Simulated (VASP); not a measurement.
# W (C2/m) in VASP: single point with LDA

Aim: the single point of W with LDA.

All numbers are computed with VASP 6.6.1; they aren't measurements. Logs are shortened: lines on timing, memory, paths and dates and some standing lists are left out, and cuts for length are marked.

**1. The cell of the first run**

The structure is monoclinic, space group C2/m (No. 12). Conventional cell: a = 3.973 Å, b = 3.973 Å, c = 3.973 Å, α = 90.00°, β = 90.00°, γ = 90.00°. W (site symmetry m) has 12 W at 2.71 to 2.90 Å within 3.6 Å.

**2. Single point, LDA (atoms displaced along several vibrational modes)**

INCAR reads:

```
PREC = Accurate ; ENCUT = 520
EDIFF = 1E-6 ; ISMEAR = 0
SIGMA = 0.15 ; LREAL = F
LASPH = T ; NELM = 100
ALGO = Fast ; ISIF = 2
LWAVE = F ; LCHARG = F
GGA = CA ; NBANDS = 21
```

KPOINTS reads:

```
regular mesh
0
Gamma
  16 16 12
```

POSCAR reads:

```
W
1.0
    0.0000000000     -1.9862702900     -1.9862702900
    0.0000000000      1.9862702900     -1.9862702900
    3.9725405800      0.0000000000      0.0000000000
W
2
Direct
    0.5101698143      0.4898301857      0.4931529963
   -0.0101698143      0.0101698143      0.0068470037
```

Potentials or basis: VASP PAW LDA potentials, release 64 (W_sv).

Launch:

```
$ cat potpaw_LDA.64/W_sv/POTCAR > POTCAR
$ mpirun -np 1 vasp_std > vasp.out
```

OUTCAR:

```text
PREC = Accurate
   ENCUT = 520
   EDIFF = 1E-6
   ISMEAR = 0
   LREAL = F
   LASPH = T
   NELM = 100
   ISIF = 2
   GGA = CA

 ion  position               nearest neighbor table
   1  0.510  0.490  0.493-   2 2.71   2 2.77   2 2.77   2 2.79   2 2.83   2 2.85   2 2.85   2 2.90

   2  0.990  0.010  0.007-   1 2.71   1 2.77   1 2.77   1 2.79   1 2.83   1 2.85   1 2.85   1 2.90

  LATTYP: Found a simple tetragonal cell.
 ALAT       =     2.8090103827
 C/A-ratio  =     1.4142135624

  Lattice vectors:

 A1 = (   0.0000000000,  -1.9862702900,  -1.9862702900)
 A2 = (   0.0000000000,   1.9862702900,  -1.9862702900)
 A3 = (   3.9725405800,   0.0000000000,   0.0000000000)

Analysis of symmetry for initial positions (statically):
=====================================================================
 Subroutine PRICEL returns:
 Original cell was already a primitive cell.

 Routine SETGRP: Setting up the symmetry group for a
 simple tetragonal supercell.

 Subroutine GETGRP returns: Found  4 space group operations
 (whereof  2 operations were pure point group operations)
 out of a pool of 16 trial point group operations.

The static configuration has the point symmetry C_1h.
 The point group associated with its full space group is C_2h.

Analysis of symmetry for dynamics (positions and initial velocities):
=====================================================================
 Subroutine PRICEL returns:
 Original cell was already a primitive cell.

 Routine SETGRP: Setting up the symmetry group for a
 simple tetragonal supercell.

 Subroutine GETGRP returns: Found  4 space group operations
 (whereof  2 operations were pure point group operations)
 out of a pool of 16 trial point group operations.

The dynamic configuration has the point symmetry C_1h.
 The point group associated with its full space group is C_2h.

 Subroutine INISYM returns: Found  4 space group operations
 (whereof  2 operations are pure point group operations),
 and found     1 'primitive' translations

----------------------------------------------------------------------------------------

                                     Primitive cell

  volume of cell :      31.3455

  direct lattice vectors                    reciprocal lattice vectors
     0.000000000 -1.986270290 -1.986270290     0.000000000 -0.251728077 -0.251728077
     0.000000000  1.986270290 -1.986270290     0.000000000  0.251728077 -0.251728077
     3.972540580  0.000000000  0.000000000     0.251728077  0.000000000  0.000000000

  length of vectors
     2.809010383  2.809010383  3.972540580     0.355997260  0.355997260  0.251728077

  position of ions in fractional coordinates (direct lattice)
     0.510169814  0.489830186  0.493152996
     0.989830186  0.010169814  0.006847004

  ion indices of the primitive-cell ions
   primitive index   ion index
                 1           1
                 2           2

----------------------------------------------------------------------------------------

 KPOINTS: regular mesh

Automatic generation of k-mesh.
 Grid dimensions read from file:
 generate k-points for:   16   16   12

 Generating k-lattice:

  Cartesian coordinates                     Fractional coordinates (reciprocal lattice)
     0.000000000 -0.015733005 -0.015733005     0.062500000  0.000000000  0.000000000
     0.000000000  0.015733005 -0.015733005     0.000000000  0.062500000  0.000000000
     0.020977340  0.000000000  0.000000000     0.000000000  0.000000000  0.083333333

  Length of vectors
     0.022249829  0.022249829  0.020977340

  Shift w.r.t. Gamma in fractional coordinates (k-lattice)
     0.000000000  0.000000000  0.000000000

 Subroutine IBZKPT returns following result:
 ===========================================

 Found    826 irreducible k-points:

 Following reciprocal coordinates:
            Coordinates               Weight
  0.000000  0.000000  0.000000      1.000000
  0.062500  0.000000  0.000000      4.000000
  0.125000  0.000000  0.000000      4.000000
  0.187500  0.000000  0.000000      4.000000
  0.250000  0.000000  0.000000      4.000000
  0.312500  0.000000  0.000000      4.000000
[... 16 lines left out ...]
 -0.062500  0.437500  0.000000      4.000000
  0.500000  0.062500  0.000000      4.000000
 [... further k-points ...]
   k-points           NKPTS =    826   k-points in BZ     NKDIM =    826   number of bands    NBANDS=     21
   number of dos      NEDOS =    301   number of ions     NIONS =      2
   total plane-waves  NPLWV =  17280
   dimension x,y,z NGX =    24 NGY =   24 NGZ =   30
   dimension x,y,z NGXF=    48 NGYF=   48 NGZF=   60
   ions per type =               2
   NGX,Y,Z   is equivalent  to a cutoff of  14.20, 14.20, 12.55 a.u.
   NGXF,Y,Z  is equivalent  to a cutoff of  28.41, 28.41, 25.11 a.u.
 SYSTEM =  unknown system
   PREC   = accura    normal or accurate (medium, high low for compatibility)
   ISTART =      0    job   : 0-new  1-cont  2-samecut
   ICHARG =      2    charge: 1-file 2-atom 10-const
   ISPIN  =      1    spin polarized calculation?
   LNONCOLLINEAR =      F non collinear calculations
   LSORBIT =      F    spin-orbit coupling
   LASPH  =      T    aspherical Exc in radial PAW
   ENCUT  =  520.0 eV  38.22 Ry    6.18 a.u.   5.22  5.22  7.39*2*pi/ulx,y,z
   NELM   =    100;   NELMIN=  2; NELMDL= -5     # of ELM steps
   EDIFF  = 0.1E-05   stopping-criterion for ELM
   LREAL  =      F    real-space projection
   EDIFFG = 0.1E-04   stopping-criterion for IOM
   NSW    =      0    number of steps for IOM
   IBRION =     -1    ionic relax: 0-MD 1-quasi-New 2-CG
   NFREE  =      0    steps in history (QN), initial steepest desc. (CG)
   ISIF   =      2    stress and relaxation
   ISYM   =      2    0-nonsym 1-usesym 2-fastsym
   POTIM  = 0.5000    time-step for ionic-motion
   TEBEG  =    0.0;   TEEND  =   0.0 temperature during run
   PSTRESS=    0.0 pullay stress
   NELECT =      28.0000    total number of electrons
   NUPDOWN=      -1.0000    fix difference up-down
   EMIN   =  10.00;   EMAX   =-10.00  energy-range for DOS
   EFERMI =   0.00;   METHOD = LEGACY
   ISMEAR =     0;   SIGMA  =   0.15  broadening in eV -4-tet -1-fermi 0-gaus
   EFERMI_NEDOS =   21; number of points for ismear=-14 and -15
   IALGO  =     68    algorithm
   IMIX   =      4    mixing-type and parameters
     AMIX     =   0.40;   BMIX     =  1.00
     AMIX_MAG =   1.60;   BMIX_MAG =  1.00
  volume/ion in A,a.u.               =      15.67       105.76
  Fermi-wavevector in a.u.,A,eV,Ry     =   1.576652  2.979440 33.821789  2.485831
  Thomas-Fermi vector in A             =   2.677453
   LORBIT       =      0    0 simple, 1 ext, 2 COOP (PROOUT), +10 PAW based schemes
   GGA     = CA    functional components
   LHFCALC =     F    Hartree Fock is set to
   AEXX    =    0.0000 exact exchange contribution
   IVDW    =     0    specifies the selected vdW correction
   LEPSILON=     F    determine dielectric tensor
   LRPA    =     F    only Hartree local field effects (RPA)
 non-spin polarized calculation
 RMM-DIIS sequential band-by-band and
 Gauss-broadening in eV      SIGMA  =   0.15
  energy-cutoff  :      520.00
  volume of cell :       31.35
 maximum number of plane-waves:       888
 NGX is ok and might be reduce to    24

 number of electron      27.9999998 magnetization

 Free energy of the ion-electron system (eV)
  ---------------------------------------------------
  ext. energy  EPLUGINS =         0.00000000
  ---------------------------------------------------
  free energy    TOTEN  =       -27.19905689 eV

  energy without entropy =      -27.17291019  energy(sigma->0) =      -27.18598354

 E-fermi :  11.0097     XC(G=0): -13.8778

 val. band max:       11.0050908270   @ k =   0.0625  -0.0625   0.2500
 cond. band min:      11.0100240004   @ k =  -0.0625   0.2500   0.0000
 fundamental gap:      0.0049331734
 Fermi energy:        11.0097151037

 k-point     1 :       0.0000    0.0000    0.0000
  band No.  band energies     occupation
      1     -62.1315      2.00000
      2     -61.9471      2.00000
      3     -27.2240      2.00000
      4     -26.4396      2.00000
      5     -26.4366      2.00000
      6     -25.9451      2.00000
[... 13 lines left out ...]
     20      17.1480      0.00000
     21      23.2737      0.00000

 k-point     2 :       0.0625    0.0000    0.0000
  band No.  band energies     occupation
      1     -62.1281      2.00000
      2     -61.9471      2.00000
      3     -27.2100      2.00000
      4     -26.4630      2.00000
      5     -26.4311      2.00000
      6     -25.9770      2.00000
[... 13 lines left out ...]
     20      17.7508      0.00000
     21      22.5275      0.00000

 k-point     3 :       0.1250    0.0000    0.0000
  band No.  band energies     occupation
      1     -62.1181      2.00000
      2     -61.9473      2.00000
      3     -27.1688      2.00000
      4     -26.5323      2.00000
      5     -26.4111      2.00000
      6     -26.0749      2.00000
[... 13 lines left out ...]
     20      19.0325      0.00000
     21      21.2891      0.00000

 k-point     4 :       0.1875    0.0000    0.0000
  band No.  band energies     occupation
      1     -62.1025      2.00000
      2     -61.9483      2.00000
      3     -27.1028      2.00000
      4     -26.6326      2.00000
      5     -26.3800      2.00000
      6     -26.2207      2.00000
[... 13 lines left out ...]
     20      20.0841      0.00000
     21      20.5035      0.00000

 k-point     5 :       0.2500    0.0000    0.0000
  band No.  band energies     occupation
      1     -62.0827      2.00000
      2     -61.9509      2.00000
      3     -27.0162      2.00000
      4     -26.7449      2.00000
      5     -26.4019      2.00000
      6     -26.3295      2.00000
[... 13 lines left out ...]
     20      19.1137      0.00000
     21      22.0486      0.00000

 k-point     6 :       0.3125    0.0000    0.0000
  band No.  band energies     occupation
      1     -62.0605      2.00000
      2     -61.9558      2.00000
      3     -26.9176      2.00000
      4     -26.8479      2.00000
      5     -26.5689      2.00000
      6     -26.2854      2.00000
[... 13 lines left out ...]
     20      18.5353      0.00000
     21      23.6076      0.00000

 k-point     7 :       0.3750    0.0000    0.0000
  band No.  band energies     occupation
      1     -62.0379      2.00000
      2     -61.9637      2.00000
      3     -26.9267      2.00000
      4     -26.8345      2.00000
      5     -26.6908      2.00000
      6     -26.2633      2.00000
[... 13 lines left out ...]
     20      18.4067      0.00000
     21      24.3139      0.00000
[... 291 lines left out ...]
      1     -62.0356      2.00000
      2     -61.9627      2.00000
      3     -26.9285      2.00000
      4     -26.8309      2.00000
      5     -26.6933      2.00000
      6     -26.2732      2.00000
[... 13 lines left out ...]
     20      18.5558      0.00000
     21      24.2464      0.00000

 k-point    21 :      -0.0625    0.3750    0.0000
  band No.  band energies     occupation
      1     -62.0355      2.00000
      2     -61.9627      2.00000
      3     -26.9281      2.00000
      4     -26.8311      2.00000
      5     -26.6933      2.00000
      6     -26.2736      2.00000
[... 13 lines left out ...]
     20      18.5625      0.00000
     21      24.2163      0.00000

 k-point    22 :       0.4375    0.0625    0.0000
  band No.  band energies     occupation
      1     -62.0153      2.00000
      2     -61.9731      2.00000
      3     -26.9635      2.00000
      4     -26.8869      2.00000
      5     -26.6417      2.00000
      6     -26.3673      2.00000
[... 13 lines left out ...]
     20      18.5220      0.00000
     21      23.8230      0.00000

 k-point    23 :      -0.0625    0.4375    0.0000
  band No.  band energies     occupation
      1     -62.0153      2.00000
      2     -61.9731      2.00000
      3     -26.9633      2.00000
      4     -26.8871      2.00000
      5     -26.6414      2.00000
      6     -26.3676      2.00000
[... 13 lines left out ...]
     20      18.5277      0.00000
     21      23.8119      0.00000

 k-point    24 :       0.5000    0.0625    0.0000
  band No.  band energies     occupation
      1     -62.0041      2.00000
      2     -61.9809      2.00000
      3     -26.9499      2.00000
      4     -26.9482      2.00000
      5     -26.5766      2.00000
      6     -26.4336      2.00000
[... 13 lines left out ...]
     20      18.2744      0.00000
     21      23.8930      0.00000

 [... further k-points ...]
[... 5 lines left out ...]
  --------------------------------------------------------------------------------------
  -------------------------------------------------------------------------------------
  Total        0.3843527      0.4917150      0.6796368     -0.1915678      0.0000000      0.0000000
  in kB       19.6456072     25.1332716     34.7386078     -9.7917017      0.0000000      0.0000000
  external PRESSURE =      26.5058288 kB  Pullay stress =       0.0000000 kB

 VOLUME and BASIS-vectors are now :
 -----------------------------------------------------------------------------
  energy-cutoff  :      520.00
  volume of cell :       31.35
      direct lattice vectors                 reciprocal lattice vectors
     0.000000000 -1.986270290 -1.986270290     0.000000000 -0.251728077 -0.251728077
     0.000000000  1.986270290 -1.986270290     0.000000000  0.251728077 -0.251728077
     3.972540580  0.000000000  0.000000000     0.251728077  0.000000000  0.000000000

 POSITION                                       TOTAL-FORCE (eV/Angst)
 -----------------------------------------------------------------------------------
      1.95907     -0.04040     -1.98627         0.870513      0.298087      0.000000
      0.02720     -1.94587     -1.98627        -0.870513     -0.298087      0.000000
 -----------------------------------------------------------------------------------
    total drift:                                0.000000     -0.000000     -0.000000

  FREE ENERGIE OF THE ION-ELECTRON SYSTEM (eV)
  ---------------------------------------------------
  free  energy   TOTEN  =       -27.1990568913 eV

  energy  without entropy=      -27.1729101860  energy(sigma->0) =      -27.18598354
```

It took 9.4 min on 1 thread of Intel Xeon 8259CL, shared host; peak memory 0.5 GiB.

What came out:

* Free energy: -27.1991 eV
* Pressure: 2.7 GPa
* Largest force: 0.920 eV/Å
* Band gap on the k mesh: zero (bands 14 and 15 overlap by 3.89 eV)

Forces in eV/Å, atoms in the order of the input:
```
W    0.871  0.298  0.000
W   -0.871 -0.298  0.000
```

Caveat: the cell differs from its parent crystal (atoms displaced along several vibrational modes); spin-orbit coupling is left out, which moves the levels of the heavy elements.
